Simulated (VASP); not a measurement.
Zn, 1 atom in the cell. The typed cell holds 1 atom: a = 2.957 Å, b = 2.540 Å, c = 2.586 Å, α = 106.99°, β = 108.68°, γ = 110.68°. 

| Item | Value |
| --- | --- |
| Program | VASP 6.6.1 |
| Task | single point |
| Functional | r2SCAN |
| Potentials or basis | VASP PAW PBE potentials, release 64 (Zn) |
| Cutoff | 520 eV |
| k mesh | 10 × 11 × 11 |
| Occupations | gaussian, width 0.05 eV |
| Spin | no spin polarisation |
| Dipole correction | no |
| Further INCAR settings | ALGO = Normal; EDIFF = 1e-06; NBANDS = 12 |

Potentials or basis: VASP PAW PBE potentials, release 64 (Zn).

Command:

```console
$ cat potpaw_PBE.64/Zn/POTCAR > POTCAR
$ cp INCAR.step1 INCAR
$ mpirun -np 1 vasp_std > vasp.out
$ cp INCAR.step2 INCAR
$ mpirun -np 1 vasp_std > vasp.out
```

Hardware: 1 thread of Intel(R) Xeon(R) 6975P-C (Granite Rapids) (shared host).

How long does it take, and how much memory?

Wall time 88 s on 1 thread of Intel(R) Xeon(R) 6975P-C (Granite Rapids), with other jobs on the host, peak memory 0.22 GiB. Counts: k points 606.
